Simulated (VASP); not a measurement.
# ZnS (P6_3mc) in VASP: further runs, part 2 of 2

VASP 6.6.1. The steps go on from the part before.

## (3) Single point, PBE (strained cell)

INCAR

```
PREC     = Accurate       # precision mode
ENCUT    = 500            # plane-wave cutoff, eV
EDIFF    = 1E-6           # SCF threshold, eV
ISMEAR   = 0              # smearing method
SIGMA    = 0.02           # smearing width, eV
LREAL    = False          # projectors in reciprocal space
LASPH    = True           # aspherical terms in the spheres
NELM     = 120            # most SCF steps
ALGO     = Normal         # electronic algorithm
ISIF     = 2              # what is computed and relaxed
LWAVE    = False          # write WAVECAR
LCHARG   = False          # write CHGCAR
GGA      = PE             # functional
NBANDS   = 26             # bands
GGA_COMPAT= False
```

KPOINTS

```
regular mesh
0
Gamma
  9 9 4
```

POSCAR

```
ZnS
1.0
    3.8540913567      0.0000000000      0.0000000000
   -1.9270456783      3.3377410234      0.0000000000
    0.0000000000      0.0000000000      6.2425029846
Zn S
2 2
Direct
    0.3333333333      0.6666666667     -0.0008252186
    0.6666666667      0.3333333333      0.4991747814
    0.3333333333      0.6666666667      0.3758252186
    0.6666666667      0.3333333333      0.8758252186
```

Potentials or basis: VASP PAW PBE potentials, release 64 (Zn, S).

Started as:

```sh
cat potpaw_PBE.64/Zn/POTCAR potpaw_PBE.64/S/POTCAR > POTCAR
mpirun -np 1 vasp_std > vasp.out
```

OUTCAR:

```text
PREC = Accurate
   ENCUT = 500
   EDIFF = 1E-6
   ISMEAR = 0
   LREAL = False
   LASPH = True
   NELM = 120
   ISIF = 2
   GGA = PE

 ion  position               nearest neighbor table
   1  0.333  0.667  0.999-   3 2.35   4 2.35   4 2.35   4 2.35
   2  0.667  0.333  0.499-   4 2.35   3 2.35   3 2.35   3 2.35
   3  0.333  0.667  0.376-   1 2.35   2 2.35   2 2.35   2 2.35
   4  0.667  0.333  0.876-   2 2.35   1 2.35   1 2.35   1 2.35

  LATTYP: Found a hexagonal cell.
 ALAT       =     3.8540913567
 C/A-ratio  =     1.6197080990

  Lattice vectors:

 A1 = (   3.8540913567,   0.0000000000,   0.0000000000)
 A2 = (  -1.9270456783,   3.3377410234,   0.0000000000)
 A3 = (   0.0000000000,   0.0000000000,   6.2425029846)

Analysis of symmetry for initial positions (statically):
=====================================================================
 Subroutine PRICEL returns:
 Original cell was already a primitive cell.

 Routine SETGRP: Setting up the symmetry group for a
 hexagonal supercell.

 Subroutine GETGRP returns: Found 12 space group operations
 (whereof  6 operations were pure point group operations)
 out of a pool of 24 trial point group operations.

The static configuration has the point symmetry C_3v.
 The point group associated with its full space group is C_6v.

Analysis of symmetry for dynamics (positions and initial velocities):
=====================================================================
 Subroutine PRICEL returns:
 Original cell was already a primitive cell.

 Routine SETGRP: Setting up the symmetry group for a
 hexagonal supercell.

 Subroutine GETGRP returns: Found 12 space group operations
 (whereof  6 operations were pure point group operations)
 out of a pool of 24 trial point group operations.

The dynamic configuration has the point symmetry C_3v.
 The point group associated with its full space group is C_6v.
[... 119 lines left out ...]
   EFERMI_NEDOS =   21; number of points for ismear=-14 and -15
   IALGO  =     38    algorithm
   IMIX   =      4    mixing-type and parameters
     AMIX     =   0.40;   BMIX     =  1.00
     AMIX_MAG =   1.60;   BMIX_MAG =  1.00
  volume/ion in A,a.u.               =      20.08       135.48
  Fermi-wavevector in a.u.,A,eV,Ry     =   1.252943  2.367718 21.359314  1.569865
  Thomas-Fermi vector in A             =   2.386819
   LORBIT       =      0    0 simple, 1 ext, 2 COOP (PROOUT), +10 PAW based schemes
   GGA     = PE    functional components
   LHFCALC =     F    Hartree Fock is set to
   AEXX    =    0.0000 exact exchange contribution
   IVDW    =     0    specifies the selected vdW correction
   LEPSILON=     F    determine dielectric tensor
   LRPA    =     F    only Hartree local field effects (RPA)
 non-spin polarized calculation
 Gauss-broadening in eV      SIGMA  =   0.02
  energy-cutoff  :      500.00
  volume of cell :       80.30
 maximum number of plane-waves:      2060
   NGX = 15   NGY = 15   NGZ = 23

 number of electron      35.9999999 magnetization

 Free energy of the ion-electron system (eV)
  ---------------------------------------------------
  ext. energy  EPLUGINS =         0.00000000
  ---------------------------------------------------
  free energy    TOTEN  =       -13.68977070 eV

  energy without entropy =      -13.68977070  energy(sigma->0) =      -13.68977070

 E-fermi :   2.0407     XC(G=0):  -9.5405

 val. band max:        1.9438302552   @ k =   0.0000   0.0000   0.0000
 cond. band min:       4.0803579351   @ k =   0.0000   0.0000   0.0000
 fundamental gap:      2.1365276799
 Fermi energy:         2.0406560811

 k-point     1 :       0.0000    0.0000    0.0000
  band No.  band energies     occupation
      1     -11.0820      2.00000
      2     -10.1601      2.00000
      3      -4.3063      2.00000
      4      -4.3011      2.00000
      5      -4.3011      2.00000
      6      -4.2227      2.00000
[... 685 lines left out ...]
     25      11.9287      0.00000
     26      12.0923      0.00000

 [... further k-points ...]

------------------------ aborting loop because EDIFF is reached ----------------------------------------

  FORCE on cell =-STRESS in cart. coord.  units (eV):
  Direction    XX          YY          ZZ          XY          YZ          ZX
  --------------------------------------------------------------------------------------
  -------------------------------------------------------------------------------------
  Total        0.0735160      0.0735160      0.6665122      0.0000000      0.0000000      0.0000000
  in kB        1.4667592      1.4667592     13.2979684      0.0000000      0.0000000      0.0000000
  external PRESSURE =       5.4104956 kB  Pullay stress =       0.0000000 kB

 VOLUME and BASIS-vectors are now :
 -----------------------------------------------------------------------------
  energy-cutoff  :      500.00
  volume of cell :       80.30
      direct lattice vectors                 reciprocal lattice vectors
     3.854091357  0.000000000  0.000000000     0.259464529  0.149801916  0.000000000
    -1.927045678  3.337741023  0.000000000     0.000000000  0.299603832  0.000000000
     0.000000000  0.000000000  6.242502985     0.000000000  0.000000000  0.160192154

 POSITION                                       TOTAL-FORCE (eV/Angst)
 -----------------------------------------------------------------------------------
     -0.00000      2.22516      6.23735        -0.000000     -0.000000     -0.000903
      1.92705      1.11258      3.11610         0.000000      0.000000     -0.000903
     -0.00000      2.22516      2.34609         0.000000      0.000000      0.000903
      1.92705      1.11258      5.46734         0.000000     -0.000000      0.000903
 -----------------------------------------------------------------------------------
    total drift:                               -0.000000      0.000000     -0.000387

  FREE ENERGIE OF THE ION-ELECTRON SYSTEM (eV)
  ---------------------------------------------------
  free  energy   TOTEN  =       -13.6897706963 eV

  energy  without entropy=      -13.6897706963  energy(sigma->0) =      -13.68977070
```

stdout:

```text
POSCAR found type information on POSCAR ZnS
 POSCAR found :  2 types and       4 ions
 scaLAPACK will be used
 LDA part: xc-table for (Slater+PW92), standard interpolation
 POSCAR, INCAR and KPOINTS ok, starting setup
 FFT: planning ... GRIDC
 FFT: planning ... GRID_SOFT
 FFT: planning ... GRID
 WAVECAR not read
 entering main loop
```

It took 62 s on 1 thread of Intel Xeon 8481C, shared host; peak memory 0.22 GiB.

Results:

```
Free energy            : -13.6898 eV
Pressure               : 0.5 GPa
Band gap on the k mesh : 2.14 eV
```

Stress tensor (GPa, compression positive):
```
0.15 0.00 0.00
0.00 0.15 0.00
0.00 0.00 1.33
```

Caveat: the cell differs from its parent crystal (strained cell).
